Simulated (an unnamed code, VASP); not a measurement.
# One calculation of MgS5, two programs

```
Mg S
1.0
     5.78105    0.00000    0.00000
    -2.89052    5.00653    0.00000
     0.00000    0.00000    4.73226
Mg S
1 5
Direct
  0.00000 0.00000 0.00000
  0.50000 0.00000 0.50000
  0.50000 0.50000 0.50000
  0.00000 0.50000 0.50000
  0.33333 0.66667 0.00000
  0.66667 0.33333 0.00000
```

Change from the starting cell: species swapped into the YCu5 type (P6/mmm, No. 191).

Alike in both runs: task relaxation of cell and atoms; functional PBE; k mesh 3 × 3 × 4; occupations gaussian, width 0.1 eV; no spin polarisation.

|  | VASP | unnamed code |
| --- | --- | --- |
| version | VASP 6.6.1 | unnamed code |
| potentials or method | VASP PAW PBE potentials, release 64 (Mg_sv, S) | scalar-relativistic, plane waves, PAW |
| plane-wave cutoff (eV) | 840 | 420 |
| valence electrons in the cell | 40 | 40 |

The unnamed code gave:

- gap on the k mesh at the Fermi level, each at its own relaxed structure (eV): none
- relaxed volume (Å³/atom): 18.60
- relaxed length of the cell vector where the two differ most in proportion (Å): 4.084

Question: What did VASP give for the same quantities?

Answer: gap on the k mesh at the Fermi level, each at its own relaxed structure (eV): none; relaxed volume (Å³/atom): 18.91; relaxed length of the cell vector where the two differ most in proportion (Å): 3.923.

A gap of «none» marks a metal or a gap that the smearing closes.

The k mesh is coarse, so the values compare programs but aren't converged. Noted on VASP's run: the volume moved by over 15 %.

Time and hardware:

|  | VASP | unnamed code |
| --- | --- | --- |
| wall time | not given | 13 s |
| run on | 1 core | 1 thread |
| processor | Intel Xeon 6975P-C (Granite Rapids) | Arm Neoverse V1 |
| launch command | `mpirun -np 1 vasp_std > vasp.out` | `dft run input.yaml --threads 1 --pin off --max-ram 2560MiB --backend cpu --events-out ev --progress --plain --runs-dir out` |

Each run was timed once on a shared host, so it is rough. The unnamed code's time covers its whole relaxation, of 6 steps. The unnamed code was a development build.
